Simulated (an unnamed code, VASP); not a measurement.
## One calculation of InP, two programs

```
In P
1.0
     0.00000    2.86496    2.86496
     2.86496    0.00000    2.86496
     2.86496    2.86496    0.00000
In P
1 1
Direct
  0.00000 0.00000 0.00000
  0.75000 0.75000 0.75000
```

Change from the starting cell: strain -0.030 along x and y, -0.030 along z, atoms carried along.

Alike in both runs: task single point; functional r2SCAN; k mesh 8 × 8 × 8; occupations gaussian, width 0.05 eV; no spin polarisation.

|  | VASP | unnamed code |
| --- | --- | --- |
| version | VASP 6.6.1 | unnamed code |
| potentials or method | VASP PAW PBE potentials, release 64 (In_d, P) | scalar-relativistic, plane waves, PAW |
| plane-wave cutoff (eV) | 520 | 500 |
| valence electrons in the cell | 18 | 18 |

```tsv
	VASP	unnamed code	unnamed code less VASP
gap on the k mesh at the Fermi level (eV)	1.56	1.56	-0.007
least direct gap on the mesh (eV)	1.56	1.56	-0.007
pressure (GPa)	7.5	7.7	+0.15
```

VASP's potentials were made for PBE, not for r2SCAN.

Run times:

- unnamed code: 5.7 s of wall time on 2 threads of an Intel Xeon at 2.5 GHz (Skylake/Cascade Lake), started by `dft run input.yaml --threads 2 --pin off --max-ram 5120MiB --backend cpu --events-out ev --progress --plain --runs-dir out`.

Each run was timed once on a shared host, so it is rough. A run may also have computed things that aren't shown. The unnamed code was a development build.
